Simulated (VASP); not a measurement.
# TbGa2O3 (P-3m1) in VASP: single point with PBE

Aim: the single point of TbGa2O3 with PBE.

Program: VASP 6.6.1. These are calculated values, not measurements. Logs are shortened: lines on timing, memory, paths and dates and some standing lists are left out, and cuts for length are marked.

### Step 1. The cell of the first run

The structure is trigonal, space group P-3m1 (No. 164). Conventional cell: a = 3.981 Å, b = 3.981 Å, c = 6.439 Å, α = 90.00°, β = 90.00°, γ = 120.00°. Within 3.3 Å of Tb (site symmetry -3m) lie 8 O at 2.43 to 3.22 Å. Within 2.6 Å of Ga (site symmetry 3m) lie 4 O at 1.88 to 2.36 Å and 3 Ga at 2.54 Å. O (site symmetry 3m) has 1 Ga at 1.88 Å and 3 Tb at 2.43 Å within 2.5 Å. O (site symmetry -3m) has 6 Ga at 2.36 Å and 2 Tb at 3.22 Å and 6 O at 3.34 Å within 3.4 Å.

The cell was generated, and may not be a known phase.

### Step 2. Single point, PBE

INCAR reads:

```
PREC     = Accurate       # precision mode
ENCUT    = 600            # plane-wave cutoff, eV
EDIFF    = 1E-6           # SCF threshold, eV
ISMEAR   = 0              # smearing method
SIGMA    = 0.1            # smearing width, eV
LREAL    = F              # projectors in reciprocal space
LASPH    = T              # aspherical terms in the spheres
NELM     = 200            # most SCF steps
ALGO     = Normal         # electronic algorithm
ISIF     = 2              # what is computed and relaxed
LWAVE    = F              # write WAVECAR
LCHARG   = F              # write CHGCAR
GGA      = PE             # functional
NBANDS   = 36             # bands
GGA_COMPAT= F            
LMAXMIX  = 6              # l up to which the mixer works
```

KPOINTS reads:

```
regular mesh
0
Gamma
  12 12 6
```

POSCAR reads:

```
TbGa2O3
1.0
    3.9806970706      0.0000000000      0.0000000000
   -1.9903485353      3.4473847879      0.0000000000
    0.0000000000      0.0000000000      6.4392940194
Tb Ga O
1 2 3
Direct
    0.0000000000      0.0000000000      0.0000000000
    0.6666666667      0.3333333333      0.4162448923
    0.3333333333      0.6666666667      0.5837551077
    0.6666666667      0.3333333333      0.1235424818
    0.3333333333      0.6666666667      0.8764575182
    0.0000000000      0.0000000000      0.5000000000
```

Potentials or basis: VASP PAW PBE potentials, release 64 (Tb_3, Ga_d, O), 4f in core.

Launch:

```
> cat potpaw_PBE.64/Tb_3/POTCAR potpaw_PBE.64/Ga_d/POTCAR potpaw_PBE.64/O/POTCAR > POTCAR
> mpirun -np 1 vasp_std > vasp.out
```

OUTCAR:

```text
PREC = Accurate
   ENCUT = 600
   EDIFF = 1E-6
   ISMEAR = 0
   LREAL = F
   LASPH = T
   NELM = 200
   ISIF = 2
   GGA = PE

 ion  position               nearest neighbor table
   1  0.000  0.000  0.000-   4 2.43   5 2.43   5 2.43   4 2.43   4 2.43   5 2.43
   2  0.667  0.333  0.416-   4 1.88   6 2.36   6 2.36   6 2.36   3 2.54   3 2.54   3 2.54
   3  0.333  0.667  0.584-   5 1.88   6 2.36   6 2.36   6 2.36   2 2.54   2 2.54   2 2.54
   4  0.667  0.333  0.124-   2 1.88   1 2.43   1 2.43   1 2.43
   5  0.333  0.667  0.876-   3 1.88   1 2.43   1 2.43   1 2.43
   6  0.000  0.000  0.500-   2 2.36   3 2.36   3 2.36   2 2.36   2 2.36   3 2.36

  LATTYP: Found a hexagonal cell.
 ALAT       =     3.9806970706
 C/A-ratio  =     1.6176297531

  Lattice vectors:

 A1 = (   3.9806970706,   0.0000000000,   0.0000000000)
 A2 = (  -1.9903485353,   3.4473847879,   0.0000000000)
 A3 = (   0.0000000000,   0.0000000000,   6.4392940194)

Analysis of symmetry for initial positions (statically):
=====================================================================
 Subroutine PRICEL returns:
 Original cell was already a primitive cell.

 Routine SETGRP: Setting up the symmetry group for a
 hexagonal supercell.

 Subroutine GETGRP returns: Found 12 space group operations
 (whereof 12 operations were pure point group operations)
 out of a pool of 24 trial point group operations.

The static configuration has the point symmetry D_3d.

Analysis of symmetry for dynamics (positions and initial velocities):
=====================================================================
 Subroutine PRICEL returns:
 Original cell was already a primitive cell.

 Routine SETGRP: Setting up the symmetry group for a
 hexagonal supercell.

 Subroutine GETGRP returns: Found 12 space group operations
 (whereof 12 operations were pure point group operations)
 out of a pool of 24 trial point group operations.

The dynamic configuration has the point symmetry D_3d.

 Subroutine INISYM returns: Found 12 space group operations
 (whereof 12 operations are pure point group operations),
 and found     1 'primitive' translations

----------------------------------------------------------------------------------------

                                     Primitive cell

  volume of cell :      88.3664

  direct lattice vectors                    reciprocal lattice vectors
     3.980697071  0.000000000  0.000000000     0.251212283  0.145037479  0.000000000
    -1.990348535  3.447384788  0.000000000     0.000000000  0.290074959  0.000000000
     0.000000000  0.000000000  6.439294019     0.000000000  0.000000000  0.155296527

  length of vectors
     3.980697071  3.980697071  6.439294019     0.290074959  0.290074959  0.155296527

  position of ions in fractional coordinates (direct lattice)
     0.000000000  0.000000000  0.000000000
     0.666666667  0.333333333  0.416244892
     0.333333333  0.666666667  0.583755108
     0.666666667  0.333333333  0.123542482
     0.333333333  0.666666667  0.876457518
     0.000000000  0.000000000  0.500000000

  ion indices of the primitive-cell ions
   primitive index   ion index
                 1           1
                 2           2
                 3           3
                 4           4
                 5           5
                 6           6

----------------------------------------------------------------------------------------

 KPOINTS: regular mesh

Automatic generation of k-mesh.
 Grid dimensions read from file:
 generate k-points for:   12   12    6

 Generating k-lattice:

  Cartesian coordinates                     Fractional coordinates (reciprocal lattice)
     0.020934357  0.012086457  0.000000000     0.083333333 -0.000000000  0.000000000
     0.000000000  0.024172913  0.000000000     0.000000000  0.083333333  0.000000000
     0.000000000  0.000000000  0.025882755     0.000000000  0.000000000  0.166666667

  Length of vectors
     0.024172913  0.024172913  0.025882755

  Shift w.r.t. Gamma in fractional coordinates (k-lattice)
     0.000000000  0.000000000  0.000000000

 Subroutine IBZKPT returns following result:
 ===========================================

 Found    100 irreducible k-points:

 Following reciprocal coordinates:
            Coordinates               Weight
  0.000000  0.000000  0.000000      1.000000
  0.083333  0.000000  0.000000      6.000000
  0.166667  0.000000  0.000000      6.000000
  0.250000  0.000000  0.000000      6.000000
  0.333333  0.000000  0.000000      6.000000
  0.416667  0.000000  0.000000      6.000000
[... 16 lines left out ...]
  0.166667  0.000000  0.166667      6.000000
  0.000000  0.166667  0.166667      6.000000
 [... further k-points ...]
   k-points           NKPTS =    100   k-points in BZ     NKDIM =    100   number of bands    NBANDS=     36
   number of dos      NEDOS =    301   number of ions     NIONS =      6
   total plane-waves  NPLWV =  55296
   dimension x,y,z NGX =    32 NGY =   32 NGZ =   54
   dimension x,y,z NGXF=    64 NGYF=   64 NGZF=  108
   ions per type =               1   2   3
   NGX,Y,Z   is equivalent  to a cutoff of  13.36, 13.36, 13.94 a.u.
   NGXF,Y,Z  is equivalent  to a cutoff of  26.73, 26.73, 27.88 a.u.
 SYSTEM =  unknown system
   PREC   = accura    normal or accurate (medium, high low for compatibility)
   ISTART =      0    job   : 0-new  1-cont  2-samecut
   ICHARG =      2    charge: 1-file 2-atom 10-const
   ISPIN  =      1    spin polarized calculation?
   LNONCOLLINEAR =      F non collinear calculations
   LSORBIT =      F    spin-orbit coupling
   LASPH  =      T    aspherical Exc in radial PAW
   ENCUT  =  600.0 eV  44.10 Ry    6.64 a.u.   7.95  7.95 12.86*2*pi/ulx,y,z
   NELM   =    200;   NELMIN=  2; NELMDL= -5     # of ELM steps
   EDIFF  = 0.1E-05   stopping-criterion for ELM
   LREAL  =      F    real-space projection
   EDIFFG = 0.1E-04   stopping-criterion for IOM
   NSW    =      0    number of steps for IOM
   IBRION =     -1    ionic relax: 0-MD 1-quasi-New 2-CG
   NFREE  =      0    steps in history (QN), initial steepest desc. (CG)
   ISIF   =      2    stress and relaxation
   ISYM   =      2    0-nonsym 1-usesym 2-fastsym
   POTIM  = 0.5000    time-step for ionic-motion
   TEBEG  =    0.0;   TEEND  =   0.0 temperature during run
   PSTRESS=    0.0 pullay stress
   NELECT =      53.0000    total number of electrons
   NUPDOWN=      -1.0000    fix difference up-down
   EMIN   =  10.00;   EMAX   =-10.00  energy-range for DOS
   EFERMI =   0.00;   METHOD = LEGACY
   ISMEAR =     0;   SIGMA  =   0.10  broadening in eV -4-tet -1-fermi 0-gaus
   EFERMI_NEDOS =   21; number of points for ismear=-14 and -15
   IALGO  =     38    algorithm
   IMIX   =      4    mixing-type and parameters
     AMIX     =   0.40;   BMIX     =  1.00
     AMIX_MAG =   1.60;   BMIX_MAG =  1.00
  volume/ion in A,a.u.               =      14.73        99.39
  Fermi-wavevector in a.u.,A,eV,Ry     =   1.380610  2.608975 25.933854  1.906084
  Thomas-Fermi vector in A             =   2.505471
   LORBIT       =      0    0 simple, 1 ext, 2 COOP (PROOUT), +10 PAW based schemes
   GGA     = PE    functional components
   LHFCALC =     F    Hartree Fock is set to
   AEXX    =    0.0000 exact exchange contribution
   IVDW    =     0    specifies the selected vdW correction
   LEPSILON=     F    determine dielectric tensor
   LRPA    =     F    only Hartree local field effects (RPA)
 non-spin polarized calculation
 Gauss-broadening in eV      SIGMA  =   0.10
  energy-cutoff  :      600.00
  volume of cell :       88.37
 maximum number of plane-waves:      2976
   NGX = 15   NGY = 15   NGZ = 25

 number of electron      53.0000008 magnetization

 Free energy of the ion-electron system (eV)
  ---------------------------------------------------
  ext. energy  EPLUGINS =         0.00000000
  ---------------------------------------------------
  free energy    TOTEN  =       -35.52749109 eV

  energy without entropy =      -35.50824828  energy(sigma->0) =      -35.51786969

 E-fermi :   5.2883     XC(G=0): -10.6457

 val. band max:        5.2856056359   @ k =  -0.0833   0.4167   0.3333
 cond. band min:       5.2946946592   @ k =   0.3333   0.0833   0.5000
 fundamental gap:      0.0090890233
 Fermi energy:         5.2883473525

 k-point     1 :       0.0000    0.0000    0.0000
  band No.  band energies     occupation
      1     -18.8563      2.00000
      2     -18.3394      2.00000
      3     -18.3394      2.00000
      4     -14.5648      2.00000
      5     -13.7085      2.00000
      6     -13.6610      2.00000
[... 28 lines left out ...]
     35      11.8329      0.00000
     36      11.8329      0.00000

 k-point     2 :       0.0833    0.0000    0.0000
  band No.  band energies     occupation
      1     -18.8492      2.00000
      2     -18.3847      2.00000
      3     -18.3438      2.00000
      4     -14.5002      2.00000
      5     -13.6953      2.00000
      6     -13.6862      2.00000
[... 28 lines left out ...]
     35      11.7256      0.00000
     36      11.7678      0.00000

 k-point     3 :       0.1667    0.0000    0.0000
  band No.  band energies     occupation
      1     -18.8300      2.00000
      2     -18.5009      2.00000
      3     -18.3559      2.00000
      4     -14.3341      2.00000
      5     -13.7508      2.00000
      6     -13.6587      2.00000
[... 28 lines left out ...]
     35      11.5046      0.00000
     36      11.6000      0.00000
[... 742 lines left out ...]
 k-point    23 :       0.1667    0.0000    0.1667
  band No.  band energies     occupation
      1     -18.8312      2.00000
      2     -18.5008      2.00000
      3     -18.3559      2.00000
      4     -14.3217      2.00000
      5     -13.7802      2.00000
      6     -13.6381      2.00000
[... 28 lines left out ...]
     35      11.4605      0.00000
     36      11.5875      0.00000

 k-point    24 :       0.0000    0.1667    0.1667
  band No.  band energies     occupation
      1     -18.8313      2.00000
      2     -18.5008      2.00000
      3     -18.3559      2.00000
      4     -14.3167      2.00000
      5     -13.7953      2.00000
      6     -13.6282      2.00000
[... 28 lines left out ...]
     35      11.5518      0.00000
     36      11.5663      0.00000

 [... further k-points ...]

------------------------ aborting loop because EDIFF is reached ----------------------------------------

  FORCE on cell =-STRESS in cart. coord.  units (eV):
  Direction    XX          YY          ZZ          XY          YZ          ZX
  --------------------------------------------------------------------------------------
  -------------------------------------------------------------------------------------
  Total        0.0333693      0.0333693      0.1431620      0.0000000      0.0000000      0.0000000
  in kB        0.6050215      0.6050215      2.5956809      0.0000000      0.0000000      0.0000000
  external PRESSURE =       1.2685747 kB  Pullay stress =       0.0000000 kB

 VOLUME and BASIS-vectors are now :
 -----------------------------------------------------------------------------
  energy-cutoff  :      600.00
  volume of cell :       88.37
      direct lattice vectors                 reciprocal lattice vectors
     3.980697071  0.000000000  0.000000000     0.251212283  0.145037479  0.000000000
    -1.990348535  3.447384788  0.000000000     0.000000000  0.290074959  0.000000000
     0.000000000  0.000000000  6.439294019     0.000000000  0.000000000  0.155296527

 POSITION                                       TOTAL-FORCE (eV/Angst)
 -----------------------------------------------------------------------------------
      0.00000      0.00000      0.00000        -0.000000      0.000000      0.000000
      1.99035      1.14913      2.68032        -0.000000      0.000000      0.045038
     -0.00000      2.29826      3.75897         0.000000      0.000000     -0.045038
      1.99035      1.14913      0.79553        -0.000000     -0.000000     -0.034315
     -0.00000      2.29826      5.64377        -0.000000      0.000000      0.034315
      0.00000      0.00000      3.21965        -0.000000      0.000000      0.000000
 -----------------------------------------------------------------------------------
    total drift:                               -0.000000      0.000000     -0.000000

  FREE ENERGIE OF THE ION-ELECTRON SYSTEM (eV)
  ---------------------------------------------------
  free  energy   TOTEN  =       -35.5274910893 eV

  energy  without entropy=      -35.5082482838  energy(sigma->0) =      -35.51786969
```

Run time: 4.1 min. Hardware: 1 thread of Intel Xeon 6975P-C (Granite Rapids), shared host; peak memory 0.47 GiB.

What came out:

```yaml
Free_energy: -35.5275 eV
Pressure: 0.1 GPa
Largest_force: 0.045 eV/Å
Band_gap_on_the_k_mesh: zero (an odd number of electrons rules out a gap without spin polarisation)
```

Forces in eV/Å, atoms in the order of the input:
```
Tb   0.000  0.000  0.000
Ga   0.000  0.000  0.045
Ga   0.000  0.000 -0.045
O    0.000  0.000 -0.034
O    0.000  0.000  0.034
O    0.000  0.000  0.000
```

Levels at points of the mesh, in eV from the Fermi level:
| k point | band 23 | band 24 | band 25 | band 26 | band 27 | band 28 | band 29 | band 30 |
| --- | --- | --- | --- | --- | --- | --- | --- | --- |
| (0.00, 0.00, 0.00) | -4.57 | -3.50 | -3.50 | -3.50 | 1.50 | 1.69 | 1.69 | 2.19 |
| (0.50, 0.00, 0.00) | -4.20 | -4.05 | -3.51 | -2.45 | 0.23 | 1.52 | 1.78 | 2.86 |
| (0.00, 0.00, 0.50) | -4.06 | -3.73 | -3.73 | -3.59 | 1.24 | 1.86 | 1.86 | 2.27 |
| (0.50, 0.00, 0.50) | -4.29 | -4.21 | -3.67 | -2.51 | 0.25 | 1.84 | 2.27 | 2.60 |

Caveat: spin-orbit coupling is left out, which moves the levels of the heavy elements; the 4f electrons are frozen in the core, so they carry no moment and show no levels; an odd number of electrons without spin polarisation forces a metal; a magnetic or distorted state may lie lower; the run has no spin polarisation.
